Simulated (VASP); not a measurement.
Wanted: the native input for a VASP 6.6.1 run.

- Task: single point
- Functional: PBEsol
- Potentials or basis: VASP PAW PBE potentials, release 64 (Sn_d)
- Cutoff: 500 eV
- k mesh: 20 × 20 × 20
- Occupations: methfessel-paxton, width 0.2 eV
- Spin: no spin polarisation
- Dipole correction: no
- Further INCAR settings: ALGO = Normal; EDIFF = 1e-06; NBANDS = 13

The structure of Sn lies in POSCAR:

```
Sn
1.0
   -1.4949260598      1.4949260598      1.4949260598
    1.4949260598     -1.4949260598      1.4949260598
    1.4949260598      1.4949260598     -1.4949260598
Sn
1
Direct
    0.0000000000      0.0000000000      0.0000000000
```

This isn't the form of Sn at room conditions, which is tetragonal (white tin).

One way to write it, as run:

INCAR

```
PREC = Accurate ; ENCUT = 500
EDIFF = 1E-6 ; ISMEAR = 1
SIGMA = 0.2 ; LREAL = F
LASPH = T ; NELM = 120
ALGO = Normal ; ISIF = 2
LWAVE = F ; LCHARG = F
GGA = PS ; NBANDS = 13
GGA_COMPAT = F
```

KPOINTS

```
regular mesh
0
Gamma
  20 20 20
```

Potentials or basis: VASP PAW PBE potentials, release 64 (Sn_d).

The run is started by

```sh
$ cat potpaw_PBE.64/Sn_d/POTCAR > POTCAR
$ mpirun -np 1 vasp_std > vasp.out
```

Results of the run:

| Property | Result |
| --- | --- |
| Pressure | 190.5 GPa |
| Band gap on the k mesh | zero (bands 7 and 8 overlap by 17.21 eV) |

Caveat: the cell stands under pressure; the PAW data sets were made with another functional, which shifts forces and pressure a little; spin-orbit coupling is left out, which moves the levels of the heavy elements.

Run time: 29 s on 1 thread of Intel Xeon 8481C (shared host), peak memory 0.16 GiB.
